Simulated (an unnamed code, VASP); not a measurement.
## Two plane-wave programs on Nb2CS2

```xyz
5
Lattice="3.2690 0.0000 0.0000 -1.6345 2.8310 0.0000 0.0000 0.0000 18.6923" Properties=species:S:1:pos:R:3 pbc="T T T"
Nb    0.0000    1.8874   10.5513
Nb    1.6345    0.9437    8.1410
C     0.0000    0.0000    9.3462
S     0.0000    1.8874    6.5000
S     1.6345    0.9437   12.1923
```

Alike in both runs: task single point; functional PBE; k mesh 24 × 24 × 1; occupations gaussian, width 0.05 eV; no spin polarisation.

|  | VASP | unnamed code |
| --- | --- | --- |
| version | VASP 6.6.1 | unnamed code |
| potentials or method | VASP PAW PBE potentials, release 64 (Nb_sv, C, S) | scalar-relativistic, plane waves, PAW |
| plane-wave cutoff (eV) | 520 | 420 |
| valence electrons in the cell | 42 | 42 |

VASP gave:

```
rms of the force components (eV/Å) : 0.076
```

What did the unnamed code give for the same quantities?

rms of the force components (eV/Å): 0.081.

Atom by atom the forces differ by 0.013 eV/Å (rms over components).

How long it took:

|  | VASP | unnamed code |
| --- | --- | --- |
| wall time | not given | 40 s |
| run on | 1 core | 2 threads |
| processor | Intel Xeon Platinum 8275CL (Skylake/Cascade Lake) | Arm Neoverse V1 |
| launch command | `mpirun -np 1 vasp_std > vasp.out` | `dft run input.yaml --threads 2 --pin off --max-ram 5120MiB --backend cpu --events-out ev --progress --plain --runs-dir out` |

Each run was timed once on a host shared with other jobs, which can slow it. A run may also have computed things that aren't shown. The unnamed code was a development build. These times show the scale of the cost.
